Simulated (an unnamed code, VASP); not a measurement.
B2N3O: VASP beside the unnamed code

```
B N O
1.0
     3.91749    0.00000    0.00000
    -1.95874    3.39264    0.00000
     0.00000    0.00000    5.20550
B N O
2 3 1
Cartesian
  0.0000 0.0000 3.9040
  0.0000 0.0000 1.3015
  0.0000 2.2618 0.1193
  1.9587 1.1309 5.0863
  0.0000 0.0000 2.6028
  0.0000 0.0000 0.0000
```

Alike in both runs: functional PBE; k mesh 6 × 6 × 4; occupations gaussian, width 0.1 eV; no spin polarisation.

The unnamed code relaxed the structure, and its values are those at the end. VASP's run is a single point on that final structure, the one shown.

|  | VASP | unnamed code |
| --- | --- | --- |
| version | VASP 6.6.1 | unnamed code |
| potentials or method | VASP PAW PBE potentials, release 64 (B, N, O) | scalar-relativistic, plane waves, PAW |
| plane-wave cutoff (eV) | 520 | 420 |
| valence electrons in the cell | 27 | 27 |

```tsv
	VASP	unnamed code	unnamed code less VASP
gap on the k mesh at the Fermi level (eV)	none	none	-
pressure (GPa)	-0.3	0.1	+0.37
rms of the force components (eV/Å)	0.013	0.003	-0.0108
```

A gap of «none» marks a metal or a gap that the smearing closes. With one functional, cell and mesh, what is left measures potentials, basis and numerics.

Time and hardware:

- unnamed code: 37 s of wall time on 1 thread of an Intel Xeon at 2.7 GHz, started by `dft run input.yaml --threads 1 --pin off --max-ram 2560MiB --backend cpu --events-out ev --progress --plain --runs-dir out`.

Each time is that of a single run on a shared host, so it is rough. The unnamed code's time covers its whole relaxation, of 14 steps. The unnamed code was a development build.
